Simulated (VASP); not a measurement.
# TiO2 (I4_1/amd) in VASP: single point with PBE+D3(BJ)

Aim: the single point of TiO2 with PBE+D3(BJ).

Program: VASP 6.6.1. These are calculated values, not measurements. Logs are shortened: lines on timing, memory, paths and dates and some standing lists are left out, and cuts for length are marked.

### Step 1. The cell of the first run

Symmetry: I4_1/amd, No. 141, tetragonal system. Conventional cell: a = 3.787 Å, b = 3.787 Å, c = 9.576 Å, α = 90.00°, β = 90.00°, γ = 90.00°. Ti (site symmetry -4m2) has 6 O at 1.94 to 1.99 Å within 2.6 Å. O (site symmetry 2mm) has 3 Ti at 1.94 to 1.99 Å and 2 O at 2.47 Å within 2.6 Å.

### Step 2. Single point, PBE+D3(BJ)

Input file INCAR:

```
ALGO = Normal ; EDIFF = 1E-6
ENCUT = 600 ; GGA = PE
GGA_COMPAT = F ; ISIF = 2
ISMEAR = 0 ; IVDW = 12
LASPH = T ; LCHARG = F
LREAL = F ; LWAVE = F
NBANDS = 33 ; NELM = 120
PREC = Accurate ; SIGMA = 0.02
```

Input file KPOINTS:

```
k-points
0
Gamma
  10 10 10
```

Input file POSCAR:

```
TiO2
1.0
   -1.8934381616      1.8934381616      4.7879817388
    1.8934381616     -1.8934381616      4.7879817388
    1.8934381616      1.8934381616     -4.7879817388
Ti O
2 4
Direct
    0.0000000000      0.0000000000      0.0000000000
    0.7500000000      0.2500000000      0.5000000000
    0.2080294199      0.2080294199      0.0000000000
    0.9580294199      0.4580294199      0.5000000000
    0.5419705801      0.0419705801      0.5000000000
    0.7919705801      0.7919705801      0.0000000000
```

Potentials or basis: VASP PAW PBE potentials, release 64 (Ti_sv, O).

The run is started by

```sh
$ cat potpaw_PBE.64/Ti_sv/POTCAR potpaw_PBE.64/O/POTCAR > POTCAR
$ mpirun -np 1 vasp_std > vasp.out
```

OUTCAR:

```text
EDIFF = 1E-6
   ENCUT = 600
   GGA = PE
   ISIF = 2
   ISMEAR = 0
   IVDW = 12
   LASPH = T
   LREAL = F
   NELM = 120
   PREC = Accurate
 IVDW          = 12

 ion  position               nearest neighbor table
   1  0.000  0.000  0.000-   5 1.94   4 1.94   5 1.94   4 1.94   3 1.99   6 1.99
   2  0.750  0.250  0.500-   6 1.94   3 1.94   6 1.94   3 1.94   4 1.99   5 1.99
   3  0.208  0.208  0.000-   2 1.94   2 1.94   1 1.99
   4  0.958  0.458  0.500-   1 1.94   1 1.94   2 1.99
   5  0.542  0.042  0.500-   1 1.94   1 1.94   2 1.99
   6  0.792  0.792  0.000-   2 1.94   2 1.94   1 1.99

  LATTYP: Found a body centered tetragonal cell.
 ALAT       =     3.7868763232
 C/A-ratio  =     2.5287235865

  Lattice vectors:

 A1 = (  -1.8934381616,   1.8934381616,   4.7879817388)
 A2 = (   1.8934381616,  -1.8934381616,   4.7879817388)
 A3 = (   1.8934381616,   1.8934381616,  -4.7879817388)

Analysis of symmetry for initial positions (statically):
=====================================================================
 Subroutine PRICEL returns:
 Original cell was already a primitive cell.

 Routine SETGRP: Setting up the symmetry group for a
 body centered tetragonal supercell.

 Subroutine GETGRP returns: Found 16 space group operations
 (whereof  8 operations were pure point group operations)
 out of a pool of 16 trial point group operations.

The static configuration has the point symmetry D_2d.
 The point group associated with its full space group is D_4h.

Analysis of symmetry for dynamics (positions and initial velocities):
=====================================================================
 Subroutine PRICEL returns:
 Original cell was already a primitive cell.

 Routine SETGRP: Setting up the symmetry group for a
 body centered tetragonal supercell.

 Subroutine GETGRP returns: Found 16 space group operations
 (whereof  8 operations were pure point group operations)
 out of a pool of 16 trial point group operations.

The dynamic configuration has the point symmetry D_2d.
 The point group associated with its full space group is D_4h.

 Subroutine INISYM returns: Found 16 space group operations
 (whereof  8 operations are pure point group operations),
 and found     1 'primitive' translations

----------------------------------------------------------------------------------------

                                     Primitive cell

  volume of cell :      68.6617
[... 99 lines left out ...]
   EDIFFG = 0.1E-04   stopping-criterion for IOM
   NSW    =      0    number of steps for IOM
   IBRION =     -1    ionic relax: 0-MD 1-quasi-New 2-CG
   NFREE  =      0    steps in history (QN), initial steepest desc. (CG)
   ISIF   =      2    stress and relaxation
   ISYM   =      2    0-nonsym 1-usesym 2-fastsym
   POTIM  = 0.5000    time-step for ionic-motion
   TEBEG  =    0.0;   TEEND  =   0.0 temperature during run
   PSTRESS=    0.0 pullay stress
   NELECT =      48.0000    total number of electrons
   NUPDOWN=      -1.0000    fix difference up-down
   EMIN   =  10.00;   EMAX   =-10.00  energy-range for DOS
   EFERMI =   0.00;   METHOD = LEGACY
   ISMEAR =     0;   SIGMA  =   0.02  broadening in eV -4-tet -1-fermi 0-gaus
   EFERMI_NEDOS =   21; number of points for ismear=-14 and -15
   IALGO  =     38    algorithm
   IMIX   =      4    mixing-type and parameters
     AMIX     =   0.40;   BMIX     =  1.00
     AMIX_MAG =   1.60;   BMIX_MAG =  1.00
  volume/ion in A,a.u.               =      11.44        77.23
  Fermi-wavevector in a.u.,A,eV,Ry     =   1.452949  2.745675 28.722721  2.111060
  Thomas-Fermi vector in A             =   2.570272
   LORBIT       =      0    0 simple, 1 ext, 2 COOP (PROOUT), +10 PAW based schemes
   GGA     = PE    functional components
   LHFCALC =     F    Hartree Fock is set to
   AEXX    =    0.0000 exact exchange contribution
   IVDW    =    12    specifies the selected vdW correction
   LEPSILON=     F    determine dielectric tensor
   LRPA    =     F    only Hartree local field effects (RPA)
 non-spin polarized calculation
 Gauss-broadening in eV      SIGMA  =   0.02
  energy-cutoff  :      600.00
  volume of cell :       68.66
 maximum number of plane-waves:      2310
 NGX is ok and might be reduce to    48
   NGX = 21   NGY = 21   NGZ = 21

 number of electron      47.9999998 magnetization

 Free energy of the ion-electron system (eV)
  ---------------------------------------------------
  ext. energy  EPLUGINS =         0.00000000
  ---------------------------------------------------
  free energy    TOTEN  =       -53.85295992 eV

  energy without entropy =      -53.85295992  energy(sigma->0) =      -53.85295992

 E-fermi :   3.4837     XC(G=0): -10.6967

 val. band max:        3.3289035357   @ k =  -0.4000   0.4000   0.0000
 cond. band min:       5.4303470083   @ k =   0.0000   0.0000   0.0000
 fundamental gap:      2.1014434726
 Fermi energy:         3.4836929624

 k-point     1 :       0.0000    0.0000    0.0000
  band No.  band energies     occupation
      1     -53.0922      2.00000
      2     -53.0350      2.00000
      3     -29.5447      2.00000
      4     -29.3133      2.00000
      5     -29.3133      2.00000
      6     -29.2452      2.00000
[... 853 lines left out ...]
     32       9.7564      0.00000
     33      10.6425      0.00000

 [... further k-points ...]

------------------------ aborting loop because EDIFF is reached ----------------------------------------

 Edisp (eV)   -1.34417

 E8    (eV) :    -0.5340

  FORCE on cell =-STRESS in cart. coord.  units (eV):
  Direction    XX          YY          ZZ          XY          YZ          ZX
  --------------------------------------------------------------------------------------
  -------------------------------------------------------------------------------------
  Total       0.19428     0.19428     0.21402     0.00000     0.00000     0.00000
  in kB       4.53343     4.53343     4.99397     0.00000     0.00000     0.00000
  external pressure =        4.69 kB  Pullay stress =        0.00 kB

 VOLUME and BASIS-vectors are now :
 -----------------------------------------------------------------------------
  energy-cutoff  :      600.00
  volume of cell :       68.66
      direct lattice vectors                 reciprocal lattice vectors
    -1.893438162  1.893438162  4.787981739     0.000000000  0.264069886  0.104428134
     1.893438162 -1.893438162  4.787981739     0.264069886  0.000000000  0.104428134
     1.893438162  1.893438162 -4.787981739     0.264069886  0.264069886  0.000000000

 POSITION                                       TOTAL-FORCE (eV/Angst)
 -----------------------------------------------------------------------------------
      0.00000      0.00000      0.00000         0.000000      0.000000     -0.000000
     -0.00000      1.89344      2.39399         0.000000      0.000000     -0.000000
      0.00000      0.00000      1.99208        -0.000000     -0.000000      0.020828
      0.00000      1.89344      4.38607         0.000000      0.000000      0.020828
      0.00000      1.89344      0.40191        -0.000000     -0.000000     -0.020828
      0.00000      0.00000      7.58388         0.000000      0.000000     -0.020828
 -----------------------------------------------------------------------------------
    total drift:                               -0.000000      0.000000      0.000000

  FREE ENERGIE OF THE ION-ELECTRON SYSTEM (eV)
  ---------------------------------------------------
  free  energy   TOTEN  =       -55.1971289408 eV

  energy  without entropy=      -55.1971289408  energy(sigma->0) =      -55.19712894
```

OSZICAR:

```text
N       E                     dE             d eps       ncg     rms          rms(c)
DAV:   1     0.701577490790E+03    0.70158E+03   -0.26364E+04  6732   0.186E+03
DAV:   2     0.390712822088E+02   -0.66251E+03   -0.61473E+03  7252   0.536E+02
DAV:   3    -0.656394234656E+02   -0.10471E+03   -0.10268E+03  9192   0.200E+02
DAV:   4    -0.709243347027E+02   -0.52849E+01   -0.52736E+01 10378   0.438E+01
DAV:   5    -0.711157689007E+02   -0.19143E+00   -0.19140E+00  8731   0.659E+00    0.320E+01
DAV:   6    -0.540061147647E+02    0.17110E+02   -0.78143E+01  9404   0.887E+01    0.110E+01
DAV:   7    -0.540747295415E+02   -0.68615E-01   -0.14889E+01  8990   0.327E+01    0.940E+00
DAV:   8    -0.539267324350E+02    0.14800E+00   -0.55073E-01  8759   0.618E+00    0.669E+00
DAV:   9    -0.539218412175E+02    0.48912E-02   -0.87266E-01  9400   0.107E+01    0.251E+00
DAV:  10    -0.538655090066E+02    0.56332E-01   -0.42685E-01  9222   0.645E+00    0.975E-01
DAV:  11    -0.538537561711E+02    0.11753E-01   -0.48438E-02  8706   0.154E+00    0.481E-01
DAV:  12    -0.538533968268E+02    0.35934E-03   -0.78811E-03  8287   0.106E+00    0.167E-01
DAV:  13    -0.538529585976E+02    0.43823E-03   -0.12220E-03  9257   0.390E-01    0.201E-02
DAV:  14    -0.538529571952E+02    0.14024E-05   -0.14240E-04  8994   0.116E-01    0.163E-02
DAV:  15    -0.538529596500E+02   -0.24548E-05   -0.25291E-05  8730   0.455E-02    0.594E-03
DAV:  16    -0.538529599165E+02   -0.26646E-06   -0.23514E-06  6895   0.119E-02
   1 F= -.55197129E+02 E0= -.55197129E+02  d E =-.437048E-30
```

It took 21 min on 1 thread of Oxide Virtual Turin-like, shared host; peak memory 0.43 GiB.

What came out:

```
Free energy                : -55.1971 eV
Pressure                   : 0.5 GPa
Largest force              : 0.021 eV/Å
Band gap on the k mesh     : 2.10 eV (least direct gap 2.43 eV)
Dispersion energy per atom : -0.224 eV
```

Forces on the atoms (eV/Å):
```
Ti   0.000  0.000  0.000
Ti   0.000  0.000  0.000
O    0.000  0.000  0.021
O    0.000  0.000  0.021
O    0.000  0.000 -0.021
O    0.000  0.000 -0.021
```

A k mesh can miss the band edges.
